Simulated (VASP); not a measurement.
# Al3Cu (P1) in VASP: notebook

The runs below take Al3Cu through single point, with LDA.

Program: VASP 6.6.1. These are calculated values, not measurements. Logs are shortened: lines on timing, memory, paths and dates and some standing lists are left out, and cuts for length are marked.

## Step 1: The cell of the first run

The typed cell holds 4 atoms: a = 2.830 Å, b = 2.812 Å, c = 7.479 Å, α = 91.61°, β = 90.34°, γ = 90.70°.

## Step 2: Single point, LDA

The input, INCAR:

```
SYSTEM = Al3Cu
ALGO = Normal
EDIFF = 1E-6
ENCUT = 520
GGA = CA
ISIF = 2
ISMEAR = -1
LASPH = .True.
LCHARG = .False.
LREAL = .False.
LWAVE = .False.
NBANDS = 18
NELM = 100
PREC = Accurate
SIGMA = 0.1
```

The input, KPOINTS:

```
k-points
0
Gamma
  6 6 2
  0 0 0
```

The input, POSCAR:

```
Al3Cu
1.0
    2.8297700000     -0.0172600000     -0.0083500000
   -0.0172600000      2.8114300000     -0.0392100000
   -0.0225700000     -0.1060300000      7.4778700000
Al Cu
3 1
Direct
    0.9728900000      0.0030600000      0.4956600000
    0.4552136087      0.4812387397      0.2103616243
    0.4852600000      0.4662400000      0.7828800000
    0.9996200000      0.9721600000      0.9988500000
```

Potentials or basis: VASP PAW LDA potentials, release 64 (Al, Cu).

Command:

```console
cat potpaw_LDA.64/Al/POTCAR potpaw_LDA.64/Cu/POTCAR > POTCAR
mpirun -np 1 vasp_std > vasp.out
```

OUTCAR:

```text
SYSTEM = Al3Cu
   EDIFF = 1E-6
   ENCUT = 520
   GGA = CA
   ISIF = 2
   ISMEAR = -1
   LASPH = .True.
   LREAL = .False.
   NELM = 100
   PREC = Accurate

 ion  position               nearest neighbor table
   1  0.973  0.003  0.496-   3 2.85   3 2.86   2 2.89   2 2.91   2 2.93   2 2.95   3 2.99   3 3.03

   2  0.455  0.481  0.210-   4 2.45   4 2.49   4 2.62   4 2.62   1 2.89   1 2.91   1 2.93   1 2.95
                             3 3.20
   3  0.485  0.466  0.783-   4 2.54   4 2.56   4 2.56   4 2.61   1 2.85   1 2.86   1 2.99   1 3.03
                             2 3.20
   4  1.000  0.972  0.999-   2 2.45   2 2.49   3 2.54   3 2.56   3 2.56   3 2.61   2 2.62   2 2.62

  LATTYP: Found a triclinic cell.
 ALAT       =     2.8117563864
 B/A-ratio  =     3.3724478873
 C/A-ratio  =     1.0064296361
 COS(alpha) =     0.0025937837
 COS(beta)  =     0.0121958110
 COS(gamma) =     0.6152037763

  Lattice vectors:

 A1 = (  -0.0172600000,   2.8114300000,  -0.0392100000)
 A2 = (  -0.0119500000,   5.7288900000,  -7.5562900000)
 A3 = (  -2.8297700000,   0.0172600000,   0.0083500000)

Analysis of symmetry for initial positions (statically):
=====================================================================
 Subroutine PRICEL returns:
 Original cell was already a primitive cell.

 Routine SETGRP: Setting up the symmetry group for a
 triclinic supercell.

 Subroutine GETGRP returns: Found  1 space group operations
 (whereof  1 operations were pure point group operations)
 out of a pool of  2 trial point group operations.

The static configuration has the point symmetry C_1 .

Analysis of symmetry for dynamics (positions and initial velocities):
=====================================================================
 Subroutine PRICEL returns:
 Original cell was already a primitive cell.

 Routine SETGRP: Setting up the symmetry group for a
 triclinic supercell.

 Subroutine GETGRP returns: Found  1 space group operations
 (whereof  1 operations were pure point group operations)
 out of a pool of  2 trial point group operations.

The dynamic configuration has the point symmetry C_1 .

 Subroutine INISYM returns: Found  1 space group operations
 (whereof  1 operations are pure point group operations),
 and found     1 'primitive' translations

----------------------------------------------------------------------------------------

                                     Primitive cell

  volume of cell :      59.4771

  direct lattice vectors                    reciprocal lattice vectors
     2.829770000 -0.017260000 -0.008350000     0.353402177  0.002184924  0.001097633
    -0.017260000  2.811430000 -0.039210000     0.002184930  0.355774737  0.005051186
    -0.022570000 -0.106030000  7.477870000     0.000406075  0.001867935  0.133755631

  length of vectors
     2.829834957  2.811756386  7.478655728     0.353410635  0.355817301  0.133769290

  position of ions in fractional coordinates (direct lattice)
     0.972890000  0.003060000  0.495660000
     0.455213609  0.481238740  0.210361624
     0.485260000  0.466240000  0.782880000
     0.999620000  0.972160000  0.998850000

  ion indices of the primitive-cell ions
   primitive index   ion index
                 1           1
                 2           2
                 3           3
                 4           4

----------------------------------------------------------------------------------------

 KPOINTS: k-points

Automatic generation of k-mesh.
 Grid dimensions read from file:
 generate k-points for:    6    6    2

 Generating k-lattice:

  Cartesian coordinates                     Fractional coordinates (reciprocal lattice)
     0.058900363  0.000364154  0.000182939     0.166666667  0.000000000  0.000000000
     0.000364155  0.059295790  0.000841864     0.000000000  0.166666667 -0.000000000
     0.000203038  0.000933967  0.066877816     0.000000000  0.000000000  0.500000000

  Length of vectors
     0.058901773  0.059302884  0.066884645

  Shift w.r.t. Gamma in fractional coordinates (k-lattice)
     0.000000000  0.000000000  0.000000000

 Subroutine IBZKPT returns following result:
 ===========================================

 Found     40 irreducible k-points:

 Following reciprocal coordinates:
            Coordinates               Weight
  0.000000  0.000000  0.000000      1.000000
  0.166667 -0.000000  0.000000      2.000000
  0.333333 -0.000000  0.000000      2.000000
  0.500000 -0.000000 -0.000000      1.000000
 -0.000000  0.166667  0.000000      2.000000
  0.166667  0.166667  0.000000      2.000000
[... 16 lines left out ...]
  0.333333 -0.000000  0.500000      2.000000
  0.500000 -0.000000  0.500000      1.000000
 [... further k-points ...]
   k-points           NKPTS =     40   k-points in BZ     NKDIM =     40   number of bands    NBANDS=     18
   number of dos      NEDOS =    301   number of ions     NIONS =      4
   total plane-waves  NPLWV =  32256
   dimension x,y,z NGX =    24 NGY =   24 NGZ =   56
   dimension x,y,z NGXF=    48 NGYF=   48 NGZF=  112
   ions per type =               3   1
   NGX,Y,Z   is equivalent  to a cutoff of  14.10, 14.19, 12.45 a.u.
   NGXF,Y,Z  is equivalent  to a cutoff of  28.20, 28.38, 24.90 a.u.
 SYSTEM =  Al3Cu
   PREC   = accura    normal or accurate (medium, high low for compatibility)
   ISTART =      0    job   : 0-new  1-cont  2-samecut
   ICHARG =      2    charge: 1-file 2-atom 10-const
   ISPIN  =      1    spin polarized calculation?
   LNONCOLLINEAR =      F non collinear calculations
   LSORBIT =      F    spin-orbit coupling
   LASPH  =      T    aspherical Exc in radial PAW
   ENCUT  =  520.0 eV  38.22 Ry    6.18 a.u.   5.26  5.23 13.91*2*pi/ulx,y,z
   NELM   =    100;   NELMIN=  2; NELMDL= -5     # of ELM steps
   EDIFF  = 0.1E-05   stopping-criterion for ELM
   LREAL  =      F    real-space projection
   EDIFFG = 0.1E-04   stopping-criterion for IOM
   NSW    =      0    number of steps for IOM
   IBRION =     -1    ionic relax: 0-MD 1-quasi-New 2-CG
   NFREE  =      0    steps in history (QN), initial steepest desc. (CG)
   ISIF   =      2    stress and relaxation
   ISYM   =      2    0-nonsym 1-usesym 2-fastsym
   POTIM  = 0.5000    time-step for ionic-motion
   TEBEG  =    0.0;   TEEND  =   0.0 temperature during run
   PSTRESS=    0.0 pullay stress
   NELECT =      20.0000    total number of electrons
   NUPDOWN=      -1.0000    fix difference up-down
   EMIN   =  10.00;   EMAX   =-10.00  energy-range for DOS
   EFERMI =   0.00;   METHOD = LEGACY
   ISMEAR =    -1;   SIGMA  =   0.10  broadening in eV -4-tet -1-fermi 0-gaus
   EFERMI_NEDOS =   21; number of points for ismear=-14 and -15
   IALGO  =     38    algorithm
   IMIX   =      4    mixing-type and parameters
     AMIX     =   0.40;   BMIX     =  1.00
     AMIX_MAG =   1.60;   BMIX_MAG =  1.00
  volume/ion in A,a.u.               =      14.87       100.34
  Fermi-wavevector in a.u.,A,eV,Ry     =   1.138417  2.151297 17.633067  1.295994
  Thomas-Fermi vector in A             =   2.275122
   LORBIT       =      0    0 simple, 1 ext, 2 COOP (PROOUT), +10 PAW based schemes
   GGA     = CA    functional components
   LHFCALC =     F    Hartree Fock is set to
   AEXX    =    0.0000 exact exchange contribution
   IVDW    =     0    specifies the selected vdW correction
   LEPSILON=     F    determine dielectric tensor
   LRPA    =     F    only Hartree local field effects (RPA)
 non-spin polarized calculation
  energy-cutoff  :      520.00
  volume of cell :       59.48
 maximum number of plane-waves:      1624
 NGX is ok and might be reduce to    24
   NGX = 11   NGY = 11   NGZ = 27

 number of electron      20.0000007 magnetization

 Free energy of the ion-electron system (eV)
  ---------------------------------------------------
  ext. energy  EPLUGINS =         0.00000000
  ---------------------------------------------------
  free energy    TOTEN  =       -17.66698684 eV

  energy without entropy =      -17.63172289  energy(sigma->0) =      -17.64935487

 E-fermi :   8.1835     XC(G=0): -10.9923

 val. band max:        8.1676662802   @ k =   0.1667   0.5000   0.5000
 cond. band min:       8.2291217641   @ k =   0.5000   0.5000   0.0000
 fundamental gap:      0.0614554839
 Fermi energy:         8.1834801759

 k-point     1 :       0.0000    0.0000    0.0000
  band No.  band energies     occupation
      1      -2.9704      2.00000
      2      -0.3958      2.00000
      3      -0.2645      2.00000
      4       3.3820      2.00000
      5       3.5702      2.00000
      6       4.1938      2.00000
[... 10 lines left out ...]
     17      16.8580      0.00000
     18      16.9229      0.00000

 k-point     2 :       0.1667   -0.0000    0.0000
  band No.  band energies     occupation
      1      -2.4523      2.00000
      2       0.0546      2.00000
      3       0.2499      2.00000
      4       3.4559      2.00000
      5       3.6891      2.00000
      6       4.0005      2.00000
[... 10 lines left out ...]
     17      17.3531      0.00000
     18      18.0772      0.00000

 k-point     3 :       0.3333   -0.0000    0.0000
  band No.  band energies     occupation
      1      -0.9276      2.00000
      2       1.2927      2.00000
      3       1.7312      2.00000
      4       3.4298      2.00000
      5       3.7581      2.00000
      6       3.8513      2.00000
[... 10 lines left out ...]
     17      18.1085      0.00000
     18      18.5876      0.00000

 k-point     4 :       0.5000   -0.0000   -0.0000
  band No.  band energies     occupation
      1       1.3578      2.00000
      2       1.5719      2.00000
      3       2.3019      2.00000
      4       3.3208      2.00000
      5       3.9509      2.00000
      6       4.1096      2.00000
[... 375 lines left out ...]
      4       2.9877      2.00000
      5       3.4637      2.00000
      6       4.2372      2.00000
[... 10 lines left out ...]
     17      15.7089      0.00000
     18      16.8952      0.00000

 k-point    23 :       0.3333   -0.0000    0.5000
  band No.  band energies     occupation
      1      -0.4065      2.00000
      2      -0.1709      2.00000
      3       3.0314      2.00000
      4       3.3613      2.00000
      5       3.5455      2.00000
      6       4.2113      2.00000
[... 10 lines left out ...]
     17      17.0337      0.00000
     18      18.3292      0.00000

 k-point    24 :       0.5000   -0.0000    0.5000
  band No.  band energies     occupation
      1       1.7165      2.00000
      2       1.8563      2.00000
      3       2.0443      2.00000
      4       2.3385      2.00000
      5       3.6628      2.00000
      6       3.6825      2.00000
[... 10 lines left out ...]
     17      18.4892      0.00000
     18      18.9793      0.00000

 [... further k-points ...]
[... 5 lines left out ...]
  --------------------------------------------------------------------------------------
  -------------------------------------------------------------------------------------
  Total       -1.4624173     -1.1935672     -0.7706527      0.4066759      0.3250824      0.3905705
  in kB      -39.3941569    -32.1519550    -20.7596115     10.9549130      8.7569715     10.5210719
  external PRESSURE =     -30.7685745 kB  Pullay stress =       0.0000000 kB

 VOLUME and BASIS-vectors are now :
 -----------------------------------------------------------------------------
  energy-cutoff  :      520.00
  volume of cell :       59.48
      direct lattice vectors                 reciprocal lattice vectors
     2.829770000 -0.017260000 -0.008350000     0.353402177  0.002184924  0.001097633
    -0.017260000  2.811430000 -0.039210000     0.002184930  0.355774737  0.005051186
    -0.022570000 -0.106030000  7.477870000     0.000406075  0.001867935  0.133755631

 POSITION                                       TOTAL-FORCE (eV/Angst)
 -----------------------------------------------------------------------------------
      2.74182     -0.06074      3.69824        -0.029398     -0.049829      0.001899
      1.27510      1.32281      1.55039         0.334802      0.075145      0.428008
      1.34746      1.21942      5.83194         0.034039      0.005017     -0.263502
      2.78937      2.61000      7.42281        -0.339443     -0.030334     -0.166406
 -----------------------------------------------------------------------------------
    total drift:                               -0.000109      0.000172      0.000477

  FREE ENERGIE OF THE ION-ELECTRON SYSTEM (eV)
  ---------------------------------------------------
  free  energy   TOTEN  =       -17.6669868418 eV

  energy  without entropy=      -17.6317228889  energy(sigma->0) =      -17.64935487
```

Wall time 82 s (1 thread of AMD EPYC 7R13, shared host); peak memory 0.15 GiB.

What came out:

```
Free energy            : -17.6670 eV
Pressure               : -3.1 GPa
Largest force          : 0.549 eV/Å
Band gap on the k mesh : zero (band 10 reaches 12.72 eV, above the bottom of band 11 at 5.92 eV)
```

Forces on the atoms (eV/Å):
```
Al  -0.029 -0.050  0.002
Al   0.335  0.075  0.428
Al   0.034  0.005 -0.264
Cu  -0.339 -0.030 -0.166
```

Stress tensor (GPa, compression positive):
```
-3.94  1.10  1.05
 1.10 -3.22  0.88
 1.05  0.88 -2.08
```

Caveat: the k points lie up to 0.42 Å⁻¹ apart.

## Step 3: Single point, LDA

The input, INCAR:

```
ALGO = Normal
EDIFF = 1E-6
ENCUT = 520
GGA = CA
ISIF = 2
ISMEAR = -1
LASPH = True
LCHARG = False
LREAL = False
LWAVE = False
NBANDS = 18
NELM = 60
PREC = Accurate
SIGMA = 0.1
```

The input, KPOINTS:

```
k-points
0
Gamma
  6 6 2
```

Changes to POSCAR since step 2:

```diff
@@ -9,3 +9,3 @@
     0.9728900000      0.0030600000      0.4956600000
-    0.4552136087      0.4812387397      0.2103616243
+    0.4594544348      0.4812649589      0.2103664972
     0.4852600000      0.4662400000      0.7828800000
```

Potentials or basis: VASP PAW LDA potentials, release 64 (Al, Cu).

Command:

```console
cat potpaw_LDA.64/Al/POTCAR potpaw_LDA.64/Cu/POTCAR > POTCAR
mpirun -np 1 vasp_std > vasp.out
```

OUTCAR:

```text
EDIFF = 1E-6
   ENCUT = 520
   GGA = CA
   ISIF = 2
   ISMEAR = -1
   LASPH = True
   LREAL = False
   NELM = 60
   PREC = Accurate

 ion  position               nearest neighbor table
   1  0.973  0.003  0.496-   3 2.85   3 2.86   2 2.90   2 2.92   2 2.92   2 2.94   3 2.99   3 3.03

   2  0.459  0.481  0.210-   4 2.46   4 2.50   4 2.62   4 2.62   1 2.90   1 2.92   1 2.92   1 2.94
                             3 3.20
   3  0.485  0.466  0.783-   4 2.54   4 2.56   4 2.56   4 2.61   1 2.85   1 2.86   1 2.99   1 3.03
                             2 3.20
   4  1.000  0.972  0.999-   2 2.46   2 2.50   3 2.54   3 2.56   3 2.56   3 2.61   2 2.62   2 2.62

  LATTYP: Found a triclinic cell.
 ALAT       =     2.8117563864
 B/A-ratio  =     3.3724478873
 C/A-ratio  =     1.0064296361
 COS(alpha) =     0.0025937837
 COS(beta)  =     0.0121958110
 COS(gamma) =     0.6152037763

  Lattice vectors:

 A1 = (  -0.0172600000,   2.8114300000,  -0.0392100000)
 A2 = (  -0.0119500000,   5.7288900000,  -7.5562900000)
[... 174 lines left out ...]
  ext. energy  EPLUGINS =         0.00000000
  ---------------------------------------------------
  free energy    TOTEN  =       -17.67080295 eV

  energy without entropy =      -17.63551382  energy(sigma->0) =      -17.65315839

 E-fermi :   8.1840     XC(G=0): -10.9924

 val. band max:        8.1681159328   @ k =   0.1667   0.5000   0.5000
 cond. band min:       8.2271278388   @ k =   0.5000   0.5000   0.0000
 fundamental gap:      0.0590119059
 Fermi energy:         8.1840346365

 k-point     1 :       0.0000    0.0000    0.0000
  band No.  band energies     occupation
      1      -2.9704      2.00000
      2      -0.3957      2.00000
      3      -0.2645      2.00000
      4       3.3831      2.00000
      5       3.5718      2.00000
      6       4.1951      2.00000
[... 481 lines left out ...]
      5       3.6646      2.00000
      6       3.6826      2.00000
[... 10 lines left out ...]
     17      18.4921      0.00000
     18      18.9905      0.00000

 [... further k-points ...]
[... 5 lines left out ...]
  --------------------------------------------------------------------------------------
  -------------------------------------------------------------------------------------
  Total       -1.4591357     -1.1976264     -0.7798327      0.4058774      0.3228909      0.3577282
  in kB      -39.3057592    -32.2613012    -21.0069004     10.9334026      8.6979369      9.6363740
  external PRESSURE =     -30.8579870 kB  Pullay stress =       0.0000000 kB

 VOLUME and BASIS-vectors are now :
 -----------------------------------------------------------------------------
  energy-cutoff  :      520.00
  volume of cell :       59.48
      direct lattice vectors                 reciprocal lattice vectors
     2.829770000 -0.017260000 -0.008350000     0.353402177  0.002184924  0.001097633
    -0.017260000  2.811430000 -0.039210000     0.002184930  0.355774737  0.005051186
    -0.022570000 -0.106030000  7.477870000     0.000406075  0.001867935  0.133755631

 POSITION                                       TOTAL-FORCE (eV/Angst)
 -----------------------------------------------------------------------------------
      2.74182     -0.06074      3.69824        -0.024106     -0.049607      0.001205
      1.28710      1.32281      1.55039         0.301032      0.072586      0.416898
      1.34746      1.21942      5.83194         0.036158      0.005175     -0.263442
      2.78937      2.61000      7.42281        -0.313084     -0.028153     -0.154661
 -----------------------------------------------------------------------------------
    total drift:                               -0.000117      0.000177      0.000467

  FREE ENERGIE OF THE ION-ELECTRON SYSTEM (eV)
  ---------------------------------------------------
  free  energy   TOTEN  =       -17.6708029485 eV

  energy  without entropy=      -17.6355138234  energy(sigma->0) =      -17.65315839
```

Wall time 68 s (1 thread of AMD EPYC 7R13, shared host); peak memory 0.15 GiB.

What came out:

```
Free energy            : -17.6708 eV
Pressure               : -3.1 GPa
Largest force          : 0.519 eV/Å
Band gap on the k mesh : zero (band 10 reaches 12.72 eV, above the bottom of band 11 at 5.92 eV)
```

Forces in eV/Å, atoms in the order of the input:
```
Al  -0.024 -0.050  0.001
Al   0.301  0.073  0.417
Al   0.036  0.005 -0.263
Cu  -0.313 -0.028 -0.155
```

Caveat: the k points lie up to 0.42 Å⁻¹ apart.
